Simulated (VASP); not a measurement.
Runs of VASP 6.6.1 on Ac. The structure is that of space group Fm-3m (No. 225), or close to it. The cells are those of the table. 

```csv
task,cell,cutoff (eV),gap on the mesh (eV),pressure (GPa)
single point,"a = 3.692 Å, angles 60.0°, 1 atom",500,none,8.4
electric field gradients,"a = 3.817 Å, angles 60.0°, 1 atom",400,none,4.2
single point,"a = 3.786 Å, angles 60.0°, 1 atom",500,none,(a)
electric field gradients,"a = 3.755 Å, angles 60.0°, 1 atom",400,none,6.1
```

Alike in all rows: level PBE; potentials or basis VASP PAW PBE potentials, release 64 (Ac); no spin polarisation; k mesh 13 × 13 × 13; smearing fermi-dirac 0.05 eV.

Q: Estimate the missing entries.

A: (a) 5.1.

Caveats: the cell stands under pressure; spin-orbit coupling is left out, which moves the levels of the heavy elements.

A k mesh can miss the band edges, and the runs leave out spin-orbit coupling on Ac.

A gap of «none» marks levels without a gap at the run's occupations.

Run times: 4 timed runs behind this needed 11 to 19 s of wall time each, on one MPI rank of Intel Xeon 6975P-C (Granite Rapids). Launch command: `mpirun -np 1 vasp_std > vasp.out`. The hosts were shared with other jobs.
